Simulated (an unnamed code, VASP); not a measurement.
## BaS in VASP and in the unnamed code

Contents of POSCAR:

```
BaS
1.0
    0.0000000000      3.2119099263      3.2119099263
    3.2119099263      0.0000000000      3.2119099263
    3.2119099263      3.2119099263      0.0000000000
Ba S
1 1
Direct
    0.0000000000      0.0000000000      0.0000000000
    0.5000000000      0.5000000000      0.5000000000
```

The input INCAR.step1:

```
  PREC = Accurate
  ENCUT = 520
  EDIFF = 1E-5
  ISMEAR = 0
  SIGMA = 0.01
  LREAL = False
  LASPH = True
  NELM = 100
  ALGO = Normal
  ISIF = 2
  LWAVE = True
  LCHARG = False
  NBANDS = 15
  GGA = PE
```

INCAR.step2

```
  PREC = Accurate
  ENCUT = 520
  EDIFF = 1E-6
  ISMEAR = 0
  SIGMA = 0.01
  LREAL = False
  LASPH = True
  NELM = 100
  ALGO = Normal
  ISIF = 2
  LWAVE = False
  LCHARG = False
  GGA = PE
  LHFCALC = True
  AEXX = 0.15
  HFSCREEN = 0.3
  PRECFOCK = Normal
  NBANDS = 15
  ISTART = 1
```

Contents of KPOINTS:

```
regular mesh
0
Gamma
  4 4 4
```

Input for the unnamed code:

```yaml
crystal:
  lattice:
    - [0.0, 3.2119099263, 3.2119099263]
    - [3.2119099263, 0.0, 3.2119099263]
    - [3.2119099263, 3.2119099263, 0.0]
  atoms:
    - { symbol: Ba, position: [0.0, 0.0, 0.0] }
    - { symbol: S, position: [0.5, 0.5, 0.5] }
kpoints:
  mp_grid: { grid: [4, 4, 4] }
hamiltonian:
  xc: { exchange: pbe, correlation: pbe, exx: { coeff: 0.15, omega: 0.3 } }
scf:
  occupations: { method: fixed }
  n_extra_bands: 4
output:
  forces: true
  stress: true
  eigenvalues: true
```

Alike in both runs: task single point; functional PBE-based screened hybrid with a share of 0.15 of exact exchange and HFSCREEN = 0.3; k mesh 4 × 4 × 4; no spin polarisation.

|  | VASP | unnamed code |
| --- | --- | --- |
| version | VASP 6.6.1 | unnamed code |
| potentials or method | VASP PAW PBE potentials, release 64 (Ba_sv, S) | plane waves |
| plane-wave cutoff (eV) | 520 | 420 |
| occupations | gaussian, width 0.01 eV | fixed |
| valence electrons in the cell | 16 | 16 |

```tsv
	VASP	unnamed code	unnamed code less VASP
gap on the k mesh at the Fermi level (eV)	2.55	2.64	+0.091
pressure (GPa)	0.4	-0.1	-0.53
```

VASP's potentials were made for PBE, not for PBE-based screened hybrid. The unnamed code's warnings: stress exchange threshold loose, stress scf threshold loose.

The k mesh is coarse, so the values compare programs but aren't converged. Neither program's run includes spin-orbit coupling.

Time and hardware:

- unnamed code: 9.5 s of wall time on 4 threads (processor not recorded), started by `dft run input.yaml --threads 4 --pin off --max-ram 3686MiB --backend cpu --events-out ev --progress --plain --runs-dir out`.

Each time is that of a single run on a shared host, so it is rough. A time includes anything else that the run computed. The unnamed code was a development build.
